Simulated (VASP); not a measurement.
# Rb2CdSe2O6 (R-3m) in VASP: further runs, part 2 of 2

VASP 6.6.1. Earlier steps stand in the parts before.

### Step 3. Single point, PBE

This run uses another cell than the first one, of 18.09 Å³/atom.

INCAR

```
PREC     = Accurate       # precision mode
ENCUT    = 520            # plane-wave cutoff, eV
EDIFF    = 1E-6           # SCF threshold, eV
ISMEAR   = -1             # smearing method
SIGMA    = 0.02           # smearing width, eV
LREAL    = F              # projectors in reciprocal space
LASPH    = T              # aspherical terms in the spheres
NELM     = 100            # most SCF steps
ALGO     = Normal         # electronic algorithm
ISIF     = 2              # what is computed and relaxed
LWAVE    = F              # write WAVECAR
LCHARG   = F              # write CHGCAR
GGA      = PE             # functional
NBANDS   = 50             # bands
```

KPOINTS

```
Automatic mesh
0
Gamma
  6 6 6
```

POSCAR

```
Rb2CdSe2O6
1.0
    2.9230188967      1.6876057469      6.7223282028
   -2.9230188967      1.6876057469      6.7223282028
    0.0000000000     -3.3752114937      6.7223282028
Rb Cd Se O
2 1 2 6
Direct
    0.8019814304      0.8019814304      0.8019814304
    0.1980185696      0.1980185696      0.1980185696
    0.0000000000      0.0000000000      0.0000000000
    0.6266678501      0.6266678501      0.6266678501
    0.3733321499      0.3733321499      0.3733321499
    0.7452846741      0.2815872616      0.7452846741
    0.7452846741      0.7452846741      0.2815872616
    0.2815872616      0.7452846741      0.7452846741
    0.2547153259      0.7184127384      0.2547153259
    0.7184127384      0.2547153259      0.2547153259
    0.2547153259      0.2547153259      0.7184127384
```

Potentials or basis: VASP PAW PBE potentials, release 64 (Rb_sv, Cd, Se, O).

Command:

```sh
> cat potpaw_PBE.64/Rb_sv/POTCAR potpaw_PBE.64/Cd/POTCAR potpaw_PBE.64/Se/POTCAR potpaw_PBE.64/O/POTCAR > POTCAR
> mpirun -np 1 vasp_std > vasp.out
```

OUTCAR:

```text
PREC = Accurate
   ENCUT = 520
   EDIFF = 1E-6
   ISMEAR = -1
   LREAL = F
   LASPH = T
   NELM = 100
   ISIF = 2
   GGA = PE

 ion  position               nearest neighbor table
   1  0.802  0.802  0.802-   7 3.06   6 3.06   8 3.06  11 3.16  11 3.16   9 3.16  10 3.16   9 3.16
                            10 3.16   4 3.54   2 3.60   2 3.60   2 3.60   5 3.88   5 3.88   5 3.88
   2  0.198  0.198  0.198-  11 3.06  10 3.06   9 3.06   7 3.16   7 3.16   8 3.16   6 3.16   8 3.16
                             6 3.16   5 3.54   1 3.60   1 3.60   1 3.60   4 3.88   4 3.88   4 3.88
   3  0.000  0.000  0.000-   6 2.37   8 2.37   9 2.37  10 2.37   7 2.37  11 2.37   1 3.99   2 3.99
[... 1502 lines left out ...]
 VOLUME and BASIS-vectors are now :
 -----------------------------------------------------------------------------
  energy-cutoff  :      520.00
  volume of cell :      198.96
      direct lattice vectors                 reciprocal lattice vectors
     2.923018897  1.687605747  6.722328203     0.171056027  0.098759243  0.049585995
    -2.923018897  1.687605747  6.722328203    -0.171056027  0.098759243  0.049585995
     0.000000000 -3.375211494  6.722328203     0.000000000 -0.197518487  0.049585995

 POSITION                                       TOTAL-FORCE (eV/Angst)
 -----------------------------------------------------------------------------------
      0.00000      0.00000     16.17355         0.000000      0.000000      0.003748
      0.00000      0.00000      3.99344         0.000000     -0.000000     -0.003748
      0.00000      0.00000      0.00000         0.000000     -0.000000      0.000000
      0.00000      0.00000     12.63800         0.000000      0.000000      0.256021
      0.00000      0.00000      7.52898         0.000000     -0.000000     -0.256021
      1.35540     -0.78254     11.91302         0.128067     -0.073940     -0.104518
      0.00000      1.56508     11.91302         0.000000      0.147879     -0.104518
     -1.35540     -0.78254     11.91302        -0.128067     -0.073940     -0.104518
     -1.35540      0.78254      8.25397        -0.128067      0.073940      0.104518
      1.35540      0.78254      8.25397         0.128067      0.073940      0.104518
      0.00000     -1.56508      8.25397         0.000000     -0.147879      0.104518
 -----------------------------------------------------------------------------------
    total drift:                               -0.000000      0.000000     -0.000000

  FREE ENERGIE OF THE ION-ELECTRON SYSTEM (eV)
  ---------------------------------------------------
  free  energy   TOTEN  =       -53.3978262307 eV

  energy  without entropy=      -53.3978262307  energy(sigma->0) =      -53.39782623
```

OSZICAR:

```text
N       E                     dE             d eps       ncg     rms          rms(c)
DAV:   1     0.555137792719E+03    0.55514E+03   -0.39607E+04  3216   0.145E+03
DAV:   2    -0.181160932504E+02   -0.57325E+03   -0.55367E+03  3920   0.329E+02
DAV:   3    -0.634191362931E+02   -0.45303E+02   -0.44907E+02  4080   0.962E+01
DAV:   4    -0.647901750959E+02   -0.13710E+01   -0.13670E+01  4672   0.136E+01
DAV:   5    -0.648284289282E+02   -0.38254E-01   -0.38244E-01  4310   0.197E+00    0.262E+01
DAV:   6    -0.533773190044E+02    0.11451E+02   -0.48988E+01  3972   0.463E+01    0.129E+01
DAV:   7    -0.535244513532E+02   -0.14713E+00   -0.57930E+00  3692   0.115E+01    0.717E+00
DAV:   8    -0.534375559150E+02    0.86895E-01   -0.96759E-01  3814   0.472E+00    0.219E+00
DAV:   9    -0.533938073328E+02    0.43749E-01   -0.15018E-01  3928   0.207E+00    0.490E-01
DAV:  10    -0.533970344478E+02   -0.32271E-02   -0.27155E-02  3872   0.814E-01    0.163E-01
DAV:  11    -0.533975180281E+02   -0.48358E-03   -0.11134E-03  4672   0.161E-01    0.813E-02
DAV:  12    -0.533978143502E+02   -0.29632E-03   -0.49796E-04  3712   0.119E-01    0.226E-02
DAV:  13    -0.533978198748E+02   -0.55246E-05   -0.78761E-05  3968   0.456E-02    0.102E-02
DAV:  14    -0.533978254309E+02   -0.55561E-05   -0.86360E-06  3832   0.147E-02    0.362E-03
DAV:  15    -0.533978262307E+02   -0.79977E-06   -0.10063E-06  2808   0.491E-03
   1 F= -.53397826E+02 E0= -.53397826E+02  d E =-.321934E-10
```

stdout:

```text
POSCAR found type information on POSCAR RbCdSeO
 POSCAR found :  4 types and      11 ions
 scaLAPACK will be used
 LDA part: xc-table for (Slater+PW92), standard interpolation
 POSCAR, INCAR and KPOINTS ok, starting setup
 FFT: planning ... GRIDC
 FFT: planning ... GRID_SOFT
 FFT: planning ... GRID
 WAVECAR not read
 entering main loop
```

Wall time 9.4 min (1 thread of Intel Xeon Platinum 8488C (Sapphire Rapids), shared host); peak memory 0.62 GiB.

What came out:

- Free energy: -53.3978 eV
- Pressure: 0.6 GPa
- Largest force: 0.256 eV/Å
- Band gap on the k mesh: 3.52 eV (least direct gap 3.68 eV)

Forces on the atoms (eV/Å):
```
Rb   0.000  0.000  0.004
Rb   0.000  0.000 -0.004
Cd   0.000  0.000  0.000
Se   0.000  0.000  0.256
Se   0.000  0.000 -0.256
O    0.128 -0.074 -0.105
O    0.000  0.148 -0.105
O   -0.128 -0.074 -0.105
O   -0.128  0.074  0.105
O    0.128  0.074  0.105
O    0.000 -0.148  0.105
```

A k mesh can miss the band edges. A hybrid or GW would open this gap; PBE tends to underestimate it.
